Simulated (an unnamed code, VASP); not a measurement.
**One calculation of Zr27TiCl4O54, two programs**

```xyz
86
Lattice="10.7975 0.0000 0.0000 5.3988 9.3509 0.0000 0.0000 0.0000 22.8468" Properties=species:S:1:pos:R:3 pbc="T T T"
Zr    1.7996    1.0390    3.2347
Zr    5.3988    1.0390    3.2347
Zr    8.9979    1.0390    3.2347
Zr    3.5992    4.1560    3.2347
Zr    7.1983    4.1560    3.2347
Zr   10.7975    4.1560    3.2347
Zr    5.3988    7.2729    3.2347
Zr    8.9979    7.2729    3.2347
Zr   12.5971    7.2729    3.2347
Zr   10.7676    2.0945    6.1042
Zr    3.5988    2.0954    6.0910
Zr    7.2067    2.1171    6.1350
Zr   12.5871    5.1896    6.1684
Zr    5.4505    5.1621    6.1002
Zr    8.9765    5.1679    6.1760
Zr   14.4028    8.3289    6.1688
Zr    7.1874    8.3022    6.0960
Zr   10.7740    8.3337    6.0983
Zr    0.0488    0.0667    9.0704
Zr    3.7141   -0.0687    8.9468
Zr    7.2058   -0.1196    9.1298
Zr    1.7784    3.1316    9.0564
Zr    5.2202    2.9770    9.0966
Zr    9.1192    3.0594    9.1504
Zr    3.7789    6.1366    8.9881
Zr    7.2413    6.4456    9.0908
Zr   10.8611    6.2642    9.1113
O     1.7025    1.1149    9.8240
O     5.3840    0.9086    9.7356
O     9.0189    0.8573    9.7027
O     3.4937    4.1439    9.7636
O     7.1590    5.7328   11.0046
O    10.9581    4.2368    9.7662
O     5.3404    7.4169    9.6945
O     9.0984    7.3691    9.7796
O    12.3417    7.4018   10.0349
O    10.7975    2.0780    3.9694
O     3.5992    2.0780    3.9694
O     7.1983    2.0780    3.9694
O    12.5971    5.1950    3.9694
O     5.3988    5.1950    3.9694
O     8.9979    5.1950    3.9694
O    14.3967    8.3119    3.9694
O     7.1983    8.3119    3.9694
O    10.7975    8.3119    3.9694
O    -0.0371   -0.0072    6.9469
O     3.6138    0.0101    6.8223
O     7.2100    0.2315    6.9861
O     1.8063    3.1528    6.9239
O     5.3757    3.0987    6.8528
O     8.9895    3.1025    6.8074
O     3.7885    6.1020    6.8739
O     7.1846    6.2581    6.8323
O    10.6752    6.1157    6.9401
O     1.7731    1.0495    5.3996
O     5.3985    1.0265    5.3604
O     9.0165    1.0093    5.3711
O     3.5773    4.1344    5.3564
O     7.1983    4.1572    5.3620
O    10.8259    4.1450    5.3780
O     5.3932    7.3150    5.3693
O     9.0103    7.2856    5.3823
O    12.5965    7.2904    5.5071
O    10.7500    2.1416    8.2885
O     3.5909    2.0339    8.2940
O     7.1917    2.5236    8.6232
O    12.6671    5.4181    8.2643
O     5.5906    5.0742    8.5412
O     8.7582    5.0536    8.5028
O    14.1472    8.0840    8.2221
O     7.2587    8.3627    8.2832
O    10.8424    8.2664    8.1741
O     0.0000    0.0000    2.5000
O     3.5992    0.0000    2.5000
O     7.1983    0.0000    2.5000
O     1.7996    3.1170    2.5000
O     5.3988    3.1170    2.5000
O     8.9979    3.1170    2.5000
O     3.5992    6.2340    2.5000
O     7.1983    6.2340    2.5000
O    10.7975    6.2340    2.5000
Cl    8.7061    3.2599   11.6393
Cl    7.8403    5.2611   14.2358
Cl    4.7508    5.9871   12.8396
Cl    5.4888    2.9425   11.7882
Ti    6.6562    4.8786   12.3984
```

Alike in both runs: task single point; functional PBEsol; k mesh 1 × 1 × 1; occupations gaussian, width 0.03 eV; no spin polarisation.

```csv
,VASP,unnamed code
version,VASP 6.6.1,unnamed code
potentials or method,"VASP PAW PBE potentials, release 64 (Zr_sv, O, Cl, Ti_sv)","scalar-relativistic, plane waves, PAW"
plane-wave cutoff (eV),520,420
valence electrons in the cell,688,688
```

The unnamed code gave:

- rms of the force components (eV/Å): 0.152

What did VASP give for the same quantities?

rms of the force components (eV/Å): 0.147.

VASP's potentials were made for PBE, not for PBEsol. The functional is the same, so the differences come from potentials, cutoffs and numerics.

The k mesh is coarse, so the values compare programs but aren't converged.

Time and hardware:

- unnamed code: 2.8 s of wall time on 1 NVIDIA H100 GPU, with 4 threads of an AMD EPYC 7R13 (Zen 3).

Each time is that of a single run on a shared host, so it is rough. A time includes anything else that the run computed. The unnamed code was a development build. These times show the scale of the cost.
